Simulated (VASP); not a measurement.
# Cu3O2 (I4/mmm) in VASP: single point with LDA

Aim: the single point of Cu3O2 with LDA.

All numbers are computed with VASP 6.6.1; they aren't measurements. Logs are shortened: lines on timing, memory, paths and dates and some standing lists are left out, and cuts for length are marked.

## (1) The cell of the first run

It takes space group I4/mmm (No. 139, tetragonal). The conventional cell has a = 3.910 Å, b = 3.910 Å, c = 7.177 Å, α = 90.00°, β = 90.00°, γ = 90.00°. Within 2.4 Å of Cu (site symmetry -4m2) lie 2 O at 1.79 Å. Cu (site symmetry 4/mmm) has 4 O at 1.96 Å and 8 Cu at 2.65 Å within 2.7 Å. Within 2.4 Å of O (site symmetry mmm) lie 4 Cu at 1.79 to 1.96 Å.

## (2) Single point, LDA

File INCAR:

```
SYSTEM = Cu3O2
PREC = Accurate
ENCUT = 820
EDIFF = 1E-6
ISMEAR = 0
SIGMA = 0.15
LREAL = .FALSE.
LASPH = .TRUE.
NELM = 120
ALGO = Normal
ISIF = 2
LWAVE = .FALSE.
LCHARG = .FALSE.
NBANDS = 42
GGA_COMPAT = .FALSE.
```

File KPOINTS:

```
regular mesh
0
G
  14 14 14
  0 0 0
```

File POSCAR:

```
Cu3O2
1.0
   -1.9550019901      1.9550019901      3.5884925292
    1.9550019901     -1.9550019901      3.5884925292
    1.9550019901      1.9550019901     -3.5884925292
Cu O
3 2
Direct
    0.2500000000      0.7500000000      0.5000000000
    0.7500000000      0.2500000000      0.5000000000
    0.0000000000      0.0000000000      0.0000000000
    0.0000000000      0.5000000000      0.5000000000
    0.5000000000      0.0000000000      0.5000000000
```

Potentials or basis: VASP PAW LDA potentials, release 64 (Cu_sv_GW, O).

Started as:

```console
> cat potpaw_LDA.64/Cu_sv_GW/POTCAR potpaw_LDA.64/O/POTCAR > POTCAR
> mpirun -np 1 vasp_std > vasp.out
```

OUTCAR:

```text
SYSTEM = Cu3O2
   PREC = Accurate
   ENCUT = 820
   EDIFF = 1E-6
   ISMEAR = 0
   LREAL = .FALSE.
   LASPH = .TRUE.
   NELM = 120
   ISIF = 2

 ion  position               nearest neighbor table
   1  0.250  0.750  0.500-   4 1.79   5 1.79   3 2.65   3 2.65   3 2.65   3 2.65
   2  0.750  0.250  0.500-   4 1.79   5 1.79   3 2.65   3 2.65   3 2.65   3 2.65
   3  0.000  0.000  0.000-   4 1.96   5 1.96   4 1.96   5 1.96   2 2.65   1 2.65   1 2.65   2 2.65
                             2 2.65   1 2.65   1 2.65   2 2.65
   4  0.000  0.500  0.500-   1 1.79   2 1.79   3 1.96   3 1.96
   5  0.500  0.000  0.500-   1 1.79   2 1.79   3 1.96   3 1.96

  LATTYP: Found a body centered tetragonal cell.
 ALAT       =     3.9100039802
 C/A-ratio  =     1.8355441822

  Lattice vectors:

 A1 = (  -1.9550019901,   1.9550019901,   3.5884925292)
 A2 = (   1.9550019901,  -1.9550019901,   3.5884925292)
 A3 = (   1.9550019901,   1.9550019901,  -3.5884925292)

Analysis of symmetry for initial positions (statically):
=====================================================================
 Subroutine PRICEL returns:
 Original cell was already a primitive cell.

 Routine SETGRP: Setting up the symmetry group for a
 body centered tetragonal supercell.

 Subroutine GETGRP returns: Found 16 space group operations
 (whereof 16 operations were pure point group operations)
 out of a pool of 16 trial point group operations.

The static configuration has the point symmetry D_4h.

Analysis of symmetry for dynamics (positions and initial velocities):
=====================================================================
 Subroutine PRICEL returns:
 Original cell was already a primitive cell.

 Routine SETGRP: Setting up the symmetry group for a
 body centered tetragonal supercell.

 Subroutine GETGRP returns: Found 16 space group operations
 (whereof 16 operations were pure point group operations)
 out of a pool of 16 trial point group operations.

The dynamic configuration has the point symmetry D_4h.

 Subroutine INISYM returns: Found 16 space group operations
 (whereof 16 operations are pure point group operations),
 and found     1 'primitive' translations

----------------------------------------------------------------------------------------

                                     Primitive cell

  volume of cell :      54.8613

  direct lattice vectors                    reciprocal lattice vectors
    -1.955001990  1.955001990  3.588492529     0.000000000  0.255754215  0.139334274
     1.955001990 -1.955001990  3.588492529     0.255754215  0.000000000  0.139334274
     1.955001990  1.955001990 -3.588492529     0.255754215  0.255754215  0.000000000

  length of vectors
     4.530049028  4.530049028  4.530049028     0.291246045  0.291246045  0.361691080

  position of ions in fractional coordinates (direct lattice)
     0.250000000  0.750000000  0.500000000
     0.750000000  0.250000000  0.500000000
     0.000000000  0.000000000  0.000000000
     0.000000000  0.500000000  0.500000000
     0.500000000  0.000000000  0.500000000

  ion indices of the primitive-cell ions
   primitive index   ion index
                 1           1
                 2           2
                 3           3
                 4           4
                 5           5

----------------------------------------------------------------------------------------

 KPOINTS: regular mesh

Automatic generation of k-mesh.
 Grid dimensions read from file:
 generate k-points for:   14   14   14

 Generating k-lattice:

  Cartesian coordinates                     Fractional coordinates (reciprocal lattice)
     0.000000000  0.018268158  0.009952448     0.071428571  0.000000000  0.000000000
     0.018268158  0.000000000  0.009952448     0.000000000  0.071428571  0.000000000
     0.018268158  0.018268158  0.000000000     0.000000000  0.000000000  0.071428571

  Length of vectors
     0.020803289  0.020803289  0.025835077

  Shift w.r.t. Gamma in fractional coordinates (k-lattice)
     0.000000000  0.000000000  0.000000000

 Subroutine IBZKPT returns following result:
 ===========================================

 Found    244 irreducible k-points:

 Following reciprocal coordinates:
            Coordinates               Weight
  0.000000  0.000000  0.000000      1.000000
  0.071429  0.000000  0.000000      8.000000
  0.142857  0.000000  0.000000      8.000000
  0.214286  0.000000  0.000000      8.000000
  0.285714  0.000000  0.000000      8.000000
  0.357143 -0.000000  0.000000      8.000000
[... 16 lines left out ...]
  0.214286  0.142857 -0.000000     16.000000
  0.285714  0.142857 -0.000000     16.000000
 [... further k-points ...]
   k-points           NKPTS =    244   k-points in BZ     NKDIM =    244   number of bands    NBANDS=     42
   number of dos      NEDOS =    301   number of ions     NIONS =      5
   total plane-waves  NPLWV =  74088
   dimension x,y,z NGX =    42 NGY =   42 NGZ =   42
   dimension x,y,z NGXF=    84 NGYF=   84 NGZF=   84
   ions per type =               3   2
   NGX,Y,Z   is equivalent  to a cutoff of  15.41, 15.41, 15.41 a.u.
   NGXF,Y,Z  is equivalent  to a cutoff of  30.83, 30.83, 30.83 a.u.
 SYSTEM =  Cu3O2
   PREC   = accura    normal or accurate (medium, high low for compatibility)
   ISTART =      0    job   : 0-new  1-cont  2-samecut
   ICHARG =      2    charge: 1-file 2-atom 10-const
   ISPIN  =      1    spin polarized calculation?
   LNONCOLLINEAR =      F non collinear calculations
   LSORBIT =      F    spin-orbit coupling
   LASPH  =      T    aspherical Exc in radial PAW
   ENCUT  =  820.0 eV  60.27 Ry    7.76 a.u.  10.58 10.58 10.58*2*pi/ulx,y,z
   NELM   =    120;   NELMIN=  2; NELMDL= -5     # of ELM steps
   EDIFF  = 0.1E-05   stopping-criterion for ELM
   LREAL  =      F    real-space projection
   EDIFFG = 0.1E-04   stopping-criterion for IOM
   NSW    =      0    number of steps for IOM
   IBRION =     -1    ionic relax: 0-MD 1-quasi-New 2-CG
   NFREE  =      0    steps in history (QN), initial steepest desc. (CG)
   ISIF   =      2    stress and relaxation
   ISYM   =      2    0-nonsym 1-usesym 2-fastsym
   POTIM  = 0.5000    time-step for ionic-motion
   TEBEG  =    0.0;   TEEND  =   0.0 temperature during run
   PSTRESS=    0.0 pullay stress
   NELECT =      69.0000    total number of electrons
   NUPDOWN=      -1.0000    fix difference up-down
   EMIN   =  10.00;   EMAX   =-10.00  energy-range for DOS
   EFERMI =   0.00;   METHOD = LEGACY
   ISMEAR =     0;   SIGMA  =   0.15  broadening in eV -4-tet -1-fermi 0-gaus
   EFERMI_NEDOS =   21; number of points for ismear=-14 and -15
   IALGO  =     38    algorithm
   IMIX   =      4    mixing-type and parameters
     AMIX     =   0.40;   BMIX     =  1.00
     AMIX_MAG =   1.60;   BMIX_MAG =  1.00
  volume/ion in A,a.u.               =      10.97        74.04
  Fermi-wavevector in a.u.,A,eV,Ry     =   1.767132  3.339396 42.487679  3.122756
  Thomas-Fermi vector in A             =   2.834578
   LORBIT       =      0    0 simple, 1 ext, 2 COOP (PROOUT), +10 PAW based schemes
   GGA     = CA    functional components
   LHFCALC =     F    Hartree Fock is set to
   AEXX    =    0.0000 exact exchange contribution
   IVDW    =     0    specifies the selected vdW correction
   LEPSILON=     F    determine dielectric tensor
   LRPA    =     F    only Hartree local field effects (RPA)
 non-spin polarized calculation
 Gauss-broadening in eV      SIGMA  =   0.15
  energy-cutoff  :      820.00
  volume of cell :       54.86
 maximum number of plane-waves:      2943
   NGX = 21   NGY = 21   NGZ = 21

 number of electron      68.9999976 magnetization

 Free energy of the ion-electron system (eV)
  ---------------------------------------------------
  ext. energy  EPLUGINS =         0.00000000
  ---------------------------------------------------
  free energy    TOTEN  =       -27.72006178 eV

  energy without entropy =      -27.69967268  energy(sigma->0) =      -27.70986723

 E-fermi :   5.0933     XC(G=0): -12.6310

 val. band max:        5.0920025660   @ k =   0.3571   0.0714   0.0714
 cond. band min:       5.0992474013   @ k =  -0.3571   0.5000   0.2143
 fundamental gap:      0.0072448353
 Fermi energy:         5.0932656452

 k-point     1 :       0.0000    0.0000    0.0000
  band No.  band energies     occupation
      1    -106.6464      2.00000
      2    -106.3005      2.00000
      3    -106.2973      2.00000
      4     -64.6276      2.00000
      5     -64.6276      2.00000
      6     -64.5939      2.00000
[... 34 lines left out ...]
     41      16.1216      0.00000
     42      16.2469      0.00000

 k-point     2 :       0.0714    0.0000    0.0000
  band No.  band energies     occupation
      1    -106.6464      2.00000
      2    -106.3004      2.00000
      3    -106.2974      2.00000
      4     -64.6276      2.00000
      5     -64.6275      2.00000
      6     -64.5938      2.00000
[... 34 lines left out ...]
     41      15.8067      0.00000
     42      16.7240      0.00000

 k-point     3 :       0.1429    0.0000    0.0000
  band No.  band energies     occupation
      1    -106.6464      2.00000
      2    -106.3003      2.00000
      3    -106.2975      2.00000
      4     -64.6279      2.00000
      5     -64.6276      2.00000
      6     -64.5935      2.00000
[... 34 lines left out ...]
     41      15.6852      0.00000
     42      17.2976      0.00000

 k-point     4 :       0.2143    0.0000    0.0000
  band No.  band energies     occupation
      1    -106.6464      2.00000
      2    -106.3001      2.00000
      3    -106.2977      2.00000
      4     -64.6282      2.00000
      5     -64.6276      2.00000
      6     -64.5929      2.00000
[... 844 lines left out ...]
     41      15.7533      0.00000
     42      16.7195      0.00000

 k-point    23 :       0.2143    0.1429   -0.0000
  band No.  band energies     occupation
      1    -106.6464      2.00000
      2    -106.3000      2.00000
      3    -106.2978      2.00000
      4     -64.6283      2.00000
      5     -64.6278      2.00000
      6     -64.5921      2.00000
[... 34 lines left out ...]
     41      15.5915      0.00000
     42      16.8129      0.00000

 k-point    24 :       0.2857    0.1429   -0.0000
  band No.  band energies     occupation
      1    -106.6464      2.00000
      2    -106.2998      2.00000
      3    -106.2981      2.00000
      4     -64.6287      2.00000
      5     -64.6279      2.00000
      6     -64.5915      2.00000
[... 34 lines left out ...]
     41      15.3215      0.00000
     42      16.8109      0.00000

 [... further k-points ...]

------------------------ aborting loop because EDIFF is reached ----------------------------------------

  FORCE on cell =-STRESS in cart. coord.  units (eV):
  Direction    XX          YY          ZZ          XY          YZ          ZX
  --------------------------------------------------------------------------------------
  -------------------------------------------------------------------------------------
  Total       -0.1719675     -0.1719675      0.3368517      0.0000000      0.0000000      0.0000000
  in kB       -5.0221596     -5.0221596      9.8374590      0.0000000      0.0000000      0.0000000
  external PRESSURE =      -0.0689534 kB  Pullay stress =       0.0000000 kB

 VOLUME and BASIS-vectors are now :
 -----------------------------------------------------------------------------
  energy-cutoff  :      820.00
  volume of cell :       54.86
      direct lattice vectors                 reciprocal lattice vectors
    -1.955001990  1.955001990  3.588492529     0.000000000  0.255754215  0.139334274
     1.955001990 -1.955001990  3.588492529     0.255754215  0.000000000  0.139334274
     1.955001990  1.955001990 -3.588492529     0.255754215  0.255754215  0.000000000

 POSITION                                       TOTAL-FORCE (eV/Angst)
 -----------------------------------------------------------------------------------
      1.95500     -0.00000      1.79425        -0.000000      0.000000     -0.000000
     -0.00000      1.95500      1.79425         0.000000     -0.000000     -0.000000
      0.00000      0.00000      0.00000        -0.000000     -0.000000      0.000000
      1.95500      0.00000      0.00000        -0.000000     -0.000000      0.000000
      0.00000      1.95500      0.00000        -0.000000     -0.000000      0.000000
 -----------------------------------------------------------------------------------
    total drift:                               -0.000000     -0.000000      0.000000

  FREE ENERGIE OF THE ION-ELECTRON SYSTEM (eV)
  ---------------------------------------------------
  free  energy   TOTEN  =       -27.7200617822 eV

  energy  without entropy=      -27.6996726769  energy(sigma->0) =      -27.70986723
```

Run time: 21 min. Hardware: 1 thread of Intel Xeon 6975P-C (Granite Rapids), shared host; peak memory 0.95 GiB.

What came out:

```yaml
Free_energy: -27.7201 eV
Pressure: 0.0 GPa
Band_gap_on_the_k_mesh: zero (an odd number of electrons rules out a gap without spin polarisation)
```

With open d or f shells a metallic result of LDA can be an artefact of self-interaction; +U or a hybrid may open a gap.
